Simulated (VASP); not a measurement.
# MnCu2 (P-3m1) in VASP: relaxation of cell and atoms with PBE

Aim: the relaxation of cell and atoms of MnCu2 with PBE.

All numbers are computed with VASP 6.6.1; they aren't measurements. Logs are shortened: lines on timing, memory, paths and dates and some standing lists are left out, and cuts for length are marked.

### 1 The cell of the first run

The structure is trigonal, space group P-3m1 (No. 164). Conventional cell: a = 2.530 Å, b = 2.530 Å, c = 12.502 Å, α = 90.00°, β = 90.00°, γ = 120.00°. Within 3.1 Å of Mn (site symmetry 3m) lie 9 Mn at 2.34 to 2.53 Å and 3 Cu at 2.60 Å. Cu (site symmetry 3m) has 9 Cu at 2.53 to 2.58 Å and 3 Mn at 2.60 Å within 3.3 Å. Cu (site symmetry 3m) has 12 Cu at 2.53 to 2.58 Å within 3.3 Å.

### 2 Relaxation of cell and atoms, PBE

INCAR

```
SYSTEM = MnCu2
PREC     = Accurate       ! precision mode
ENCUT    = 600            ! plane-wave cutoff, eV
EDIFF    = 1E-6           ! SCF threshold, eV
ISMEAR   = 0              ! smearing method
SIGMA    = 0.1            ! smearing width, eV
LREAL    = .False.        ! projectors in reciprocal space
LASPH    = .True.         ! aspherical terms in the spheres
NELM     = 100            ! most SCF steps
ALGO     = Fast           ! electronic algorithm
ISIF     = 3              ! what is computed and relaxed
LWAVE    = .False.        ! write WAVECAR
LCHARG   = .False.        ! write CHGCAR
GGA      = PE             ! functional
IBRION   = 2              ! ionic algorithm
NSW      = 100            ! ionic steps
EDIFFG   = -0.01          ! ionic threshold
```

KPOINTS

```
Automatic mesh
0
Gamma
  18 18 4
  0 0 0
```

POSCAR

```
MnCu2
1.0
    2.5295440190      0.0000000000      0.0000000000
   -1.2647720095      2.1906493804      0.0000000000
    0.0000000000      0.0000000000     12.5018056283
Mn Cu
2 4
Direct
    0.3333333333      0.6666666667      0.4269215480
    0.6666666667      0.3333333333      0.5730784520
    0.3333333333      0.6666666667      0.7449086809
    0.3333333333      0.6666666667      0.0849176024
    0.6666666667      0.3333333333      0.9150823976
    0.6666666667      0.3333333333      0.2550913191
```

Potentials or basis: VASP PAW PBE potentials, release 64 (Mn_pv, Cu).

Started as:

```sh
$ cat potpaw_PBE.64/Mn_pv/POTCAR potpaw_PBE.64/Cu/POTCAR > POTCAR
$ mpirun -np 1 vasp_std > vasp.out
```

OUTCAR:

```text
SYSTEM = MnCu2
   PREC = Accurate
   ENCUT = 600
   EDIFF = 1E-6
   ISMEAR = 0
   LREAL = .False.
   LASPH = .True.
   NELM = 100
   ISIF = 3
   GGA = PE
   IBRION = 2
   NSW = 100
   EDIFFG = -0.01

 ion  position               nearest neighbor table
   1  0.333  0.667  0.427-   2 2.34   2 2.34   2 2.34   6 2.60   6 2.60   6 2.60
   2  0.667  0.333  0.573-   1 2.34   1 2.34   1 2.34   3 2.60   3 2.60   3 2.60
   3  0.333  0.667  0.745-   5 2.58   5 2.58   5 2.58   2 2.60   2 2.60   2 2.60
   4  0.333  0.667  0.085-   5 2.58   5 2.58   5 2.58   6 2.58   6 2.58   6 2.58
   5  0.667  0.333  0.915-   4 2.58   4 2.58   4 2.58   3 2.58   3 2.58   3 2.58
   6  0.667  0.333  0.255-   4 2.58   4 2.58   4 2.58   1 2.60   1 2.60   1 2.60

  LATTYP: Found a hexagonal cell.
 ALAT       =     2.5295440190
 C/A-ratio  =     4.9423159014

  Lattice vectors:

 A1 = (   2.5295440190,   0.0000000000,   0.0000000000)
 A2 = (  -1.2647720095,   2.1906493804,   0.0000000000)
 A3 = (   0.0000000000,   0.0000000000,  12.5018056283)

Analysis of symmetry for initial positions (statically):
=====================================================================
 Subroutine PRICEL returns:
 Original cell was already a primitive cell.

 Routine SETGRP: Setting up the symmetry group for a
 hexagonal supercell.

 Subroutine GETGRP returns: Found 12 space group operations
 (whereof 12 operations were pure point group operations)
 out of a pool of 24 trial point group operations.

The static configuration has the point symmetry D_3d.

Analysis of symmetry for dynamics (positions and initial velocities):
=====================================================================
 Subroutine PRICEL returns:
 Original cell was already a primitive cell.

 Routine SETGRP: Setting up the symmetry group for a
 hexagonal supercell.

 Subroutine GETGRP returns: Found 12 space group operations
 (whereof 12 operations were pure point group operations)
 out of a pool of 24 trial point group operations.

The dynamic configuration has the point symmetry D_3d.

 Subroutine INISYM returns: Found 12 space group operations
 (whereof 12 operations are pure point group operations),
 and found     1 'primitive' translations

----------------------------------------------------------------------------------------

                                     Primitive cell

  volume of cell :      69.2768

  direct lattice vectors                    reciprocal lattice vectors
     2.529544019  0.000000000  0.000000000     0.395328167  0.228242824  0.000000000
    -1.264772009  2.190649380  0.000000000     0.000000000  0.456485647  0.000000000
     0.000000000  0.000000000 12.501805628     0.000000000  0.000000000  0.079988446

  length of vectors
     2.529544019  2.529544019 12.501805628     0.456485647  0.456485647  0.079988446

  position of ions in fractional coordinates (direct lattice)
     0.333333333  0.666666667  0.426921548
     0.666666667  0.333333333  0.573078452
     0.333333333  0.666666667  0.744908681
     0.333333333  0.666666667  0.084917602
     0.666666667  0.333333333  0.915082398
     0.666666667  0.333333333  0.255091319

  ion indices of the primitive-cell ions
   primitive index   ion index
                 1           1
                 2           2
                 3           3
                 4           4
                 5           5
                 6           6

----------------------------------------------------------------------------------------

 KPOINTS: Automatic mesh

Automatic generation of k-mesh.
 Grid dimensions read from file:
 generate k-points for:   18   18    4

 Generating k-lattice:

  Cartesian coordinates                     Fractional coordinates (reciprocal lattice)
     0.021962676  0.012680157  0.000000000     0.055555556 -0.000000000  0.000000000
     0.000000000  0.025360314  0.000000000     0.000000000  0.055555556  0.000000000
     0.000000000  0.000000000  0.019997111     0.000000000  0.000000000  0.250000000

  Length of vectors
     0.025360314  0.025360314  0.019997111

  Shift w.r.t. Gamma in fractional coordinates (k-lattice)
     0.000000000  0.000000000  0.000000000

 Subroutine IBZKPT returns following result:
 ===========================================

 Found    138 irreducible k-points:

 Following reciprocal coordinates:
            Coordinates               Weight
  0.000000  0.000000  0.000000      1.000000
  0.055556  0.000000  0.000000      6.000000
  0.111111  0.000000  0.000000      6.000000
  0.166667  0.000000  0.000000      6.000000
  0.222222  0.000000  0.000000      6.000000
  0.277778  0.000000  0.000000      6.000000
[... 16 lines left out ...]
  0.333333  0.111111  0.000000     12.000000
  0.388889  0.111111  0.000000     12.000000
 [... further k-points ...]
   k-points           NKPTS =    138   k-points in BZ     NKDIM =    138   number of bands    NBANDS=     42
   number of dos      NEDOS =    301   number of ions     NIONS =      6
   total plane-waves  NPLWV =  40000
   dimension x,y,z NGX =    20 NGY =   20 NGZ =  100
   dimension x,y,z NGXF=    40 NGYF=   40 NGZF=  200
   ions per type =               2   4
   NGX,Y,Z   is equivalent  to a cutoff of  13.14, 13.14, 13.30 a.u.
   NGXF,Y,Z  is equivalent  to a cutoff of  26.29, 26.29, 26.60 a.u.
 SYSTEM =  MnCu2
   PREC   = accura    normal or accurate (medium, high low for compatibility)
   ISTART =      0    job   : 0-new  1-cont  2-samecut
   ICHARG =      2    charge: 1-file 2-atom 10-const
   ISPIN  =      1    spin polarized calculation?
   LNONCOLLINEAR =      F non collinear calculations
   LSORBIT =      F    spin-orbit coupling
   LASPH  =      T    aspherical Exc in radial PAW
   ENCUT  =  600.0 eV  44.10 Ry    6.64 a.u.   5.05  5.05 24.97*2*pi/ulx,y,z
   NELM   =    100;   NELMIN=  2; NELMDL= -5     # of ELM steps
   EDIFF  = 0.1E-05   stopping-criterion for ELM
   LREAL  =      F    real-space projection
   EDIFFG = -.1E-01   stopping-criterion for IOM
   NSW    =    100    number of steps for IOM
   IBRION =      2    ionic relax: 0-MD 1-quasi-New 2-CG
   NFREE  =      1    steps in history (QN), initial steepest desc. (CG)
   ISIF   =      3    stress and relaxation
   ISYM   =      2    0-nonsym 1-usesym 2-fastsym
   POTIM  = 0.5000    time-step for ionic-motion
   TEBEG  =    0.0;   TEEND  =   0.0 temperature during run
   PSTRESS=    0.0 pullay stress
   NELECT =      70.0000    total number of electrons
   NUPDOWN=      -1.0000    fix difference up-down
   EMIN   =  10.00;   EMAX   =-10.00  energy-range for DOS
   EFERMI =   0.00;   METHOD = LEGACY
   ISMEAR =     0;   SIGMA  =   0.10  broadening in eV -4-tet -1-fermi 0-gaus
   EFERMI_NEDOS =   21; number of points for ismear=-14 and -15
   IALGO  =     68    algorithm
   IMIX   =      4    mixing-type and parameters
     AMIX     =   0.40;   BMIX     =  1.00
     AMIX_MAG =   1.60;   BMIX_MAG =  1.00
  volume/ion in A,a.u.               =      11.55        77.92
  Fermi-wavevector in a.u.,A,eV,Ry     =   1.642776  3.104396 36.718198  2.698711
  Thomas-Fermi vector in A             =   2.733021
   LORBIT       =      0    0 simple, 1 ext, 2 COOP (PROOUT), +10 PAW based schemes
   GGA     = PE    functional components
   LHFCALC =     F    Hartree Fock is set to
   AEXX    =    0.0000 exact exchange contribution
   IVDW    =     0    specifies the selected vdW correction
   LEPSILON=     F    determine dielectric tensor
   LRPA    =     F    only Hartree local field effects (RPA)
 conjugate gradient relaxation of ions
 non-spin polarized calculation
 RMM-DIIS sequential band-by-band and
 Gauss-broadening in eV      SIGMA  =   0.10
  energy-cutoff  :      600.00
  volume of cell :       69.28
 maximum number of plane-waves:      2346
   NGX = 11   NGY = 11   NGZ = 49

--------------------------------------- Ionic step        1  -------------------------------------------

 number of electron      69.9999999 magnetization

 Free energy of the ion-electron system (eV)
  ---------------------------------------------------
  ext. energy  EPLUGINS =         0.00000000
  ---------------------------------------------------
  free energy    TOTEN  =       -32.44309881 eV

  energy without entropy =      -32.42771099  energy(sigma->0) =      -32.43540490

------------------------ aborting loop because EDIFF is reached ----------------------------------------

  FORCE on cell =-STRESS in cart. coord.  units (eV):
  Direction    XX          YY          ZZ          XY          YZ          ZX
  --------------------------------------------------------------------------------------
  -------------------------------------------------------------------------------------
  Total        0.2090732      0.2090732      0.2183695      0.0000000      0.0000000      0.0000000
  in kB        4.8352742      4.8352742      5.0502712      0.0000000      0.0000000      0.0000000
  external PRESSURE =       4.9069399 kB  Pullay stress =       0.0000000 kB
[... 305 lines left out ...]
  energy  without entropy=      -32.4278912592  energy(sigma->0) =      -32.43562370

--------------------------------------- Ionic step        9  -------------------------------------------

 number of electron      69.9999997 magnetization

 Free energy of the ion-electron system (eV)
  ---------------------------------------------------
  ext. energy  EPLUGINS =         0.00000000
  ---------------------------------------------------
  free energy    TOTEN  =       -32.44335786 eV

  energy without entropy =      -32.42790243  energy(sigma->0) =      -32.43563015

 E-fermi :   8.3079     XC(G=0): -13.0688

 val. band max:        8.3051298356   @ k =  -0.1667   0.3889   0.2500
 cond. band min:       8.3086187754   @ k =   0.0556   0.0000   0.0000
 fundamental gap:      0.0034889398
 Fermi energy:         8.3078711177

 k-point     1 :       0.0000    0.0000    0.0000
  band No.  band energies     occupation
      1     -39.7907      2.00000
      2     -39.3075      2.00000
      3     -39.3075      2.00000
      4     -39.2205      2.00000
      5     -39.1983      2.00000
      6     -39.1983      2.00000
[... 1069 lines left out ...]
     41      11.3426      0.00000
     42      12.9163      0.00000

 [... further k-points ...]

------------------------ aborting loop because EDIFF is reached ----------------------------------------

  FORCE on cell =-STRESS in cart. coord.  units (eV):
  Direction    XX          YY          ZZ          XY          YZ          ZX
  --------------------------------------------------------------------------------------
  -------------------------------------------------------------------------------------
  Total        0.0168429      0.0168429      0.0186148      0.0000000      0.0000000      0.0000000
  in kB        0.3885006      0.3885006      0.4293702      0.0000000      0.0000000      0.0000000
  external PRESSURE =       0.4021238 kB  Pullay stress =       0.0000000 kB
[... 21 lines left out ...]
  FREE ENERGIE OF THE ION-ELECTRON SYSTEM (eV)
  ---------------------------------------------------
  free  energy   TOTEN  =       -32.4433578638 eV

  energy  without entropy=      -32.4279024302  energy(sigma->0) =      -32.43563015

 reached required accuracy - stopping structural energy minimisation
```

Run time: 20 min. Hardware: 1 thread of Intel Xeon 6975P-C (Granite Rapids), shared host; peak memory 0.49 GiB.

Results:

```yaml
Free_energy: -32.4434 eV
Relaxed_volume: 11.58 Å³/atom
Relaxed_cell: a = 2.532 Å, b = 2.532 Å, c = 12.514 Å, α = 90.00°, β = 90.00°, γ = 120.00°
Space_group_after_relaxing_to_0.1_Å: P-3m1 (No. 164)
Energy_gained_by_relaxing: 0.0 meV/atom
Ionic_steps: 9
Pressure_after_relaxing: 0.0 GPa
Largest_force_after_relaxing: 0.008 eV/Å
Band_gap_on_the_k_mesh: zero (bands 35 and 36 overlap by 2.05 eV)
```

Forces in eV/Å, atoms in the order of the input:
```
Mn   0.000  0.000  0.003
Mn   0.000  0.000 -0.003
Cu   0.000  0.000 -0.008
Cu   0.000  0.000  0.001
Cu   0.000  0.000 -0.001
Cu   0.000  0.000  0.008
```

Step by step:
| step | energy change (eV) | largest force (eV/Å) | pressure (GPa) | volume (Å³) |
| --- | --- | --- | --- | --- |
| 1 | 0.0000 | 0.0038 | 0.49 | 69.28 |
| 2 | 0.0000 | 0.0326 | -0.42 | 69.63 |
| 3 | -0.0002 | 0.0159 | 0.03 | 69.44 |
| 4 | -0.0002 | 0.0175 | -0.09 | 69.45 |
| 5 | -0.0002 | 0.0178 | 0.02 | 69.44 |
| 6 | -0.0002 | 0.0170 | -0.04 | 69.45 |
| 7 | -0.0003 | 0.0062 | 0.12 | 69.46 |
| 8 | -0.0003 | 0.0121 | -0.04 | 69.46 |
| 9 | -0.0003 | 0.0076 | 0.04 | 69.46 |

Final structure:
```xyz
6
Lattice="2.5317 0.0000 0.0000 -1.2658 2.1925 0.0000 0.0000 0.0000 12.5140" Properties=species:S:1:pos:R:3 pbc="T T T"
Mn    0.0000    1.4617    5.3435
Mn    1.2658    0.7308    7.1705
Cu    0.0000    1.4617    9.3214
Cu    0.0000    1.4617    1.0627
Cu    1.2658    0.7308   11.4513
Cu    1.2658    0.7308    3.1926
```

Levels at points of the mesh, in eV from the Fermi level:
```
           k point  band 33  band 34  band 35  band 36  band 37  band 38
(0.00, 0.00, 0.00)    -1.11    -0.96    -0.96    -0.86    -0.86     0.14
(0.50, 0.00, 0.00)    -0.09     0.19     0.48     1.35     1.57     1.65
(0.00, 0.00, 0.50)    -1.57    -0.96    -0.96    -0.86    -0.86    -0.10
(0.50, 0.00, 0.50)    -0.26     0.27     1.09     1.13     1.35     1.68
```

Caveat: the run has no spin polarisation. Spin polarisation is off, so any magnetic state and its effect on volume and gap are missing.
